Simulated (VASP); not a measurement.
# NaPH2 (P1) in VASP: single point with r2SCAN

Aim: the single point of NaPH2 with r2SCAN.

Everything below comes from runs of VASP 6.6.1. Logs are shortened: lines on timing, memory, paths and dates and some standing lists are left out, and cuts for length are marked.

## Step 1: The cell of the first run

The typed cell holds 16 atoms: a = 5.111 Å, b = 6.916 Å, c = 4.986 Å, α = 89.65°, β = 88.68°, γ = 90.80°.

## Step 2: Single point, r2SCAN

Contents of POSCAR:

```
NaPH2
1.0
    5.1104630900     -0.0362325600      0.0594393100
   -0.0474888900      6.9155066700      0.0209805100
    0.0572766200      0.0154248300      4.9855481900
Na H P
4 8 4
Direct
    0.5671990000      0.8696440000      0.0120640000
    0.4430010000      0.1237930000      0.5189440000
    0.9195340000      0.3713170000      0.5040090000
    0.0794200000      0.6320930000      0.0140190000
    0.3817970000      0.1605180000      0.0886890000
    0.6107820000      0.8391340000      0.5794360000
    0.1098270000      0.6631360000      0.5788120000
    0.8915810000      0.3370980000      0.0951600000
    0.9571120000      0.9157800000      0.1601480000
    0.0499460000      0.0898260000      0.6575180000
    0.5441690000      0.4180150000      0.6630590000
    0.4668010000      0.5908390000      0.1544090000
    0.0574190000      0.1282630000      0.9988090000
    0.9326910000      0.8686880000      0.5072410000
    0.4343340000      0.6352580000      0.5011270000
    0.5626860000      0.3810170000      0.9912230000
```

Contents of INCAR.step1:

```
SYSTEM = NaPH2
PREC = Accurate
ENCUT = 520
ISMEAR = -1
SIGMA = 0.1
LREAL = Auto
LASPH = .True.
NELM = 100
NBANDS = 42
GGA = PE
ALGO = Normal
EDIFF = 1E-4
LWAVE = .True.
LCHARG = .False.
```

Contents of INCAR.step2:

```
SYSTEM = NaPH2
PREC = Accurate
ENCUT = 520
EDIFF = 1E-6
ISMEAR = -1
SIGMA = 0.1
LREAL = Auto
LASPH = .True.
NELM = 100
ALGO = Normal
ISIF = 2
LWAVE = .False.
LCHARG = .True.
METAGGA = R2SCAN
LMIXTAU = .True.
LELF = .True.
LVHAR = .True.
NBANDS = 42
ISTART = 1
```

Contents of KPOINTS:

```
Automatic mesh
0
Gamma
  4 3 4
  0.5 0.5 0.5
```

Potentials or basis: VASP PAW PBE potentials, release 64 (Na_pv, H, P).

On the command line:

```console
cat potpaw_PBE.64/Na_pv/POTCAR potpaw_PBE.64/H/POTCAR potpaw_PBE.64/P/POTCAR > POTCAR
cp INCAR.step1 INCAR
mpirun -np 1 vasp_std > vasp.out
cp INCAR.step2 INCAR
mpirun -np 1 vasp_std > vasp.out
```

OUTCAR:

```text
SYSTEM = NaPH2
   PREC = Accurate
   ENCUT = 520
   EDIFF = 1E-6
   ISMEAR = -1
   LREAL = Auto
   LASPH = .True.
   NELM = 100
   ISIF = 2
   METAGGA = R2SCAN
   ISTART = 1

 ion  position               nearest neighbor table
   1  0.567  0.870  0.012-
   2  0.443  0.124  0.519-
   3  0.920  0.371  0.504-
   4  0.079  0.632  0.014-
   5  0.382  0.161  0.089-  13 1.74  16 1.83
   6  0.611  0.839  0.579-  14 1.69  15 1.71
   7  0.110  0.663  0.579-  15 1.71  14 1.74
   8  0.892  0.337  0.095-  13 1.75  16 1.80
   9  0.957  0.916  0.160-  13 1.74  14 1.76
  10  0.050  0.090  0.658-  13 1.73  14 1.81
  11  0.544  0.418  0.663-  16 1.66  15 1.80
  12  0.467  0.591  0.154-  16 1.74  15 1.76
  13  0.057  0.128  0.999-  10 1.73   9 1.74   5 1.74   8 1.75
  14  0.933  0.869  0.507-   6 1.69   7 1.74   9 1.76  10 1.81
  15  0.434  0.635  0.501-   7 1.71   6 1.71  12 1.76  11 1.80
  16  0.563  0.381  0.991-  11 1.66  12 1.74   8 1.80   5 1.83

  LATTYP: Found a triclinic cell.
 ALAT       =     4.9859010511
 B/A-ratio  =     1.7148441184
 C/A-ratio  =     1.0250779396
 COS(alpha) =     0.0022078227
 COS(beta)  =     0.0230937224
 COS(gamma) =     0.5880355121

  Lattice vectors:

 A1 = (  -0.0572766200,  -0.0154248300,  -4.9855481900)
 A2 = (  -0.0097877300,  -6.9309315000,  -5.0065287000)
 A3 = (  -5.1104630900,   0.0362325600,  -0.0594393100)

Analysis of symmetry for initial positions (statically):
=====================================================================
 Subroutine PRICEL returns:
 Original cell was already a primitive cell.

 Routine SETGRP: Setting up the symmetry group for a
 triclinic supercell.

 Subroutine GETGRP returns: Found  1 space group operations
 (whereof  1 operations were pure point group operations)
 out of a pool of  2 trial point group operations.

The static configuration has the point symmetry C_1 .

Analysis of symmetry for dynamics (positions and initial velocities):
=====================================================================
 Subroutine PRICEL returns:
 Original cell was already a primitive cell.

 Routine SETGRP: Setting up the symmetry group for a
 triclinic supercell.

[... 125 lines left out ...]
   ISPIN  =      1    spin polarized calculation?
   LNONCOLLINEAR =      F non collinear calculations
   LSORBIT =      F    spin-orbit coupling
   LASPH  =      T    aspherical Exc in radial PAW
   ENCUT  =  520.0 eV  38.22 Ry    6.18 a.u.   9.50 12.86  9.27*2*pi/ulx,y,z
   NELM   =    100;   NELMIN=  2; NELMDL=  0     # of ELM steps
   EDIFF  = 0.1E-05   stopping-criterion for ELM
   LREAL  =      T    real-space projection
   EDIFFG = 0.1E-04   stopping-criterion for IOM
   NSW    =      0    number of steps for IOM
[... 5 lines left out ...]
   TEBEG  =    0.0;   TEEND  =   0.0 temperature during run
   PSTRESS=    0.0 pullay stress
   NELECT =      56.0000    total number of electrons
   NUPDOWN=      -1.0000    fix difference up-down
   EMIN   =  10.00;   EMAX   =-10.00  energy-range for DOS
   EFERMI =   0.00;   METHOD = LEGACY
   ISMEAR =    -1;   SIGMA  =   0.10  broadening in eV -4-tet -1-fermi 0-gaus
   EFERMI_NEDOS =   21; number of points for ismear=-14 and -15
   IALGO  =     38    algorithm
   IMIX   =      4    mixing-type and parameters
     AMIX     =   0.40;   BMIX     =  1.00
     AMIX_MAG =   1.60;   BMIX_MAG =  1.00
  volume/ion in A,a.u.               =      11.01        74.30
  Fermi-wavevector in a.u.,A,eV,Ry     =   1.117291  2.111374 16.984683  1.248339
  Thomas-Fermi vector in A             =   2.253912
   LORBIT       =      0    0 simple, 1 ext, 2 COOP (PROOUT), +10 PAW based schemes
   METAGGA = R2SCAN    functional components
   LHFCALC =     F    Hartree Fock is set to
   AEXX    =    0.0000 exact exchange contribution
   IVDW    =     0    specifies the selected vdW correction
   LEPSILON=     F    determine dielectric tensor
   LRPA    =     F    only Hartree local field effects (RPA)
 non-spin polarized calculation
  energy-cutoff  :      520.00
  volume of cell :      176.16
 maximum number of plane-waves:      4761
 NGX is ok and might be reduce to    40
   NGX = 19   NGY = 25   NGZ = 19

 number of electron      55.9999998 magnetization

 Free energy of the ion-electron system (eV)
  ---------------------------------------------------
  ext. energy  EPLUGINS =         0.00000000
  ---------------------------------------------------
  free energy    TOTEN  =       -72.17684104 eV

  energy without entropy =      -72.16953350  energy(sigma->0) =      -72.17318727

 E-fermi :   4.6168     XC(G=0):  -9.8319

 val. band max:        4.2254903977   @ k =  -0.3750   0.1667   0.3750
 cond. band min:       5.0136010385   @ k =   0.1250   0.1667   0.1250
 fundamental gap:      0.7881106408
 Fermi energy:         4.6167783060

 k-point     1 :       0.1250    0.1667    0.1250
  band No.  band energies     occupation
      1     -21.7274      2.00000
      2     -21.7171      2.00000
      3     -21.7083      2.00000
      4     -21.6667      2.00000
      5     -21.6443      2.00000
      6     -21.6314      2.00000
[... 1021 lines left out ...]
     39       9.7307      0.00000
     40      10.5484      0.00000
 [bands above 40 left out]

------------------------ aborting loop because EDIFF is reached ----------------------------------------

  FORCE on cell =-STRESS in cart. coord.  units (eV):
  Direction    XX          YY          ZZ          XY          YZ          ZX
  --------------------------------------------------------------------------------------
  -------------------------------------------------------------------------------------
  Total        8.7144527      6.1608475      6.1908053      0.4432929     -0.6465057     -0.1341912
  in kB       79.2568844     56.0321568     56.3046190      4.0316950     -5.8798906     -1.2204525
  external PRESSURE =      63.8645534 kB  Pullay stress =       0.0000000 kB

 VOLUME and BASIS-vectors are now :
 -----------------------------------------------------------------------------
  energy-cutoff  :      520.00
  volume of cell :      176.16
      direct lattice vectors                 reciprocal lattice vectors
     5.110463090 -0.036232560  0.059439310     0.195712760  0.001350797 -0.002252631
    -0.047488890  6.915506670  0.020980510     0.001030616  0.144611035 -0.000459254
     0.057276620  0.015424830  4.985548190    -0.002337688 -0.000624666  0.200608537

 POSITION                                       TOTAL-FORCE (eV/Angst)
 -----------------------------------------------------------------------------------
      2.85804      5.99366      0.11211         0.167127      0.191965     -0.019081
      2.28778      0.84804      2.61615        -0.154273      0.016940     -0.041924
      4.71048      2.54230      2.57521         0.219767      0.154929      0.210699
      0.37666      4.36858      0.08787        -0.093048     -0.137187     -0.058169
      1.94862      1.09760      0.46822        -0.858559      0.223474     -0.538992
      3.11472      5.78984      2.94272         0.589822     -0.078559     -0.331659
[... 8 lines left out ...]
      2.21818      4.38512      2.53754        -1.010301     -0.336745     -0.178425
      2.91427      2.62983      4.98323         0.887289      0.112554      0.389669
 -----------------------------------------------------------------------------------
    total drift:                                0.041929     -0.004182     -0.001567

  FREE ENERGIE OF THE ION-ELECTRON SYSTEM (eV)
  ---------------------------------------------------
  free  energy   TOTEN  =       -72.1768410376 eV

  energy  without entropy=      -72.1695335000  energy(sigma->0) =      -72.17318727
```

OUTCAR.step1:

```text
SYSTEM = NaPH2
   PREC = Accurate
   ENCUT = 520
   ISMEAR = -1
   LREAL = Auto
   LASPH = .True.
[... 1303 lines left out ...]
      3.11472      5.78984      2.94272         0.505922     -0.048181     -0.290619
[... 8 lines left out ...]
      2.21818      4.38512      2.53754        -0.842838     -0.290446     -0.144534
      2.91427      2.62983      4.98323         0.740380      0.047255      0.384632
 -----------------------------------------------------------------------------------
    total drift:                                0.002602     -0.004309      0.003767

  FREE ENERGIE OF THE ION-ELECTRON SYSTEM (eV)
  ---------------------------------------------------
  free  energy   TOTEN  =       -47.9429304649 eV

  energy  without entropy=      -47.9300202364  energy(sigma->0) =      -47.93647535
```

Run time: 6.9 min. Hardware: 1 thread of Intel Xeon Platinum 8488C (Sapphire Rapids), shared host; peak memory 0.35 GiB.

Results:

```
Free energy            : -72.1768 eV
Pressure               : 6.4 GPa
Largest force          : 1.080 eV/Å
Band gap on the k mesh : 0.79 eV (least direct gap 1.10 eV)
```

Forces in eV/Å, atoms in the order of the input:
```
Na   0.167  0.192 -0.019
Na  -0.154  0.017 -0.042
Na   0.220  0.155  0.211
Na  -0.093 -0.137 -0.058
H   -0.859  0.223 -0.539
H    0.590 -0.079 -0.332
H    0.695 -0.009 -0.414
H   -0.539 -0.355 -0.701
H    0.016  0.569  0.473
H   -0.140 -0.595  0.454
H   -0.138  0.470  0.454
H    0.013 -0.669  0.370
P    0.927 -0.042  0.022
P   -0.582  0.483 -0.091
P   -1.010 -0.337 -0.178
P    0.887  0.113  0.390
```

Stress tensor (GPa, compression positive):
```
 7.93  0.40 -0.12
 0.40  5.60 -0.59
-0.12 -0.59  5.63
```

Levels at points of the mesh, in eV from the valence-band top:
```
           k point  band 24  band 25  band 26  band 27  band 28  band 29  band 30  band 31  band 32  band 33
(0.12, 0.17, 0.12)    -2.48    -2.08    -1.58    -0.93    -0.57     0.79     1.44     2.06     2.29     3.15
```

Caveat: the cell stands under pressure; semilocal functionals underestimate gaps, and a narrow one can read as zero; the PAW data sets were made with another functional, which shifts forces and pressure a little; a shifted mesh leaves out Γ, where band edges can lie. A k mesh can miss the band edges.
